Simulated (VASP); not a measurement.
## Na2ClF: single point with PBE

Crystal: Na2ClF.

```xyz
4
Lattice="1.8107 1.0454 5.9207 -1.8107 1.0454 5.9207 0.0000 -2.0908 5.9207" Properties=species:S:1:pos:R:3 pbc="T T T"
F     1.8107    1.0454    5.9207
Cl    0.0000    0.0000    8.8810
Na    0.0000    0.0000    4.6792
Na    0.0000    0.0000   13.0828
```

* Program: VASP 6.6.1
* Task: single point
* Functional: PBE
* Potentials or basis: VASP PAW PBE potentials, release 64 (F, Cl, Na_pv)
* Cutoff: 600 eV
* k mesh: 6 × 6 × 6
* Occupations: gaussian, width 0.01 eV
* Spin: no spin polarisation

The pressure is 1.9 GPa. The largest force is 0.033 eV/Å. The band gap on the k mesh is 4.34 eV.

Forces in eV/Å, atoms in the order of the input:
```
F    0.000  0.000  0.000
Cl   0.000  0.000  0.000
Na   0.000  0.000 -0.033
Na   0.000  0.000  0.033
```

Stress tensor (GPa, compression positive):
```
1.81 0.00 0.00
0.00 1.81 0.00
0.00 0.00 1.95
```

Levels at points of the mesh, in eV from the valence-band top:
| k point | band 12 | band 13 | band 14 | band 15 | band 16 | band 17 |
| --- | --- | --- | --- | --- | --- | --- |
| (0.00, 0.00, 0.00) | -1.06 | 0.00 | 0.00 | 4.34 | 7.99 | 10.64 |
| (0.50, 0.00, 0.00) | -2.12 | -1.26 | -0.50 | 7.95 | 8.52 | 9.04 |
| (0.50, 0.50, 0.00) | -1.71 | -1.04 | -0.48 | 7.34 | 8.60 | 8.93 |
| (0.50, 0.50, 0.50) | -1.92 | -0.01 | -0.01 | 5.82 | 7.02 | 9.46 |

It took 2.4 min on 1 thread of Intel(R) Xeon(R) Processor (Emerald Rapids), with other jobs on the host, peak memory 0.34 GiB.

A k mesh can miss the band edges.
